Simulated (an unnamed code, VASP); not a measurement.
One calculation of Al2InSb3, two programs

```
Al In Sb
1.0
     4.49333    0.00000    0.00000
    -2.24666    3.89133    0.00000
     0.00000    0.00000   11.02718
Al In Sb
2 1 3
Direct
  0.33333 0.66667 0.41109
  0.66667 0.33333 0.08823
  0.00000 0.00000 0.75167
  0.00000 0.00000 0.01113
  0.33333 0.66667 0.65454
  0.66667 0.33333 0.33333
```

Alike in both runs: functional PBE; k mesh 12 × 12 × 4; occupations gaussian, width 0.02 eV; no spin polarisation.

The unnamed code relaxed the structure, and its values are those at the end. VASP's run is a single point on that final structure, the one shown.

```csv
,VASP,unnamed code
version,VASP 6.6.1,unnamed code
potentials or method,"VASP PAW PBE potentials, release 64 (Al, In_d, Sb), cutoff 520 eV","scalar-relativistic, plane waves, PAW"
valence electrons in the cell,34,64
```

VASP gave:

| Property | Result |
| --- | --- |
| gap on the k mesh at the Fermi level (eV) | 0.45 |
| least direct gap on the mesh (eV) | 0.45 |
| pressure (GPa) | 0.1 |
| rms of the force components (eV/Å) | 0.006 |

**Question.** What did the unnamed code give for the same quantities?

**Answer.** gap on the k mesh at the Fermi level (eV): 0.44; least direct gap on the mesh (eV): 0.44; pressure (GPa): 0.0; rms of the force components (eV/Å): 0.002.

VASP's potentials hold 34 valence electrons a cell and the unnamed code's 64, so a difference there can come from the potentials and not from the codes.

Spin-orbit coupling is off throughout.

Run times:

- unnamed code: 8.3 min of wall time on 1 thread of an Intel Xeon at 2.5 GHz (Skylake/Cascade Lake), started by `dft run input.yaml --threads 1 --pin off --max-ram 2560MiB --backend cpu --events-out ev --progress --plain --runs-dir out`.

Each run was timed once on a shared host, so it is rough. The unnamed code's time covers its whole relaxation, of 4 steps. The unnamed code was a development build. These times show the scale of the cost.
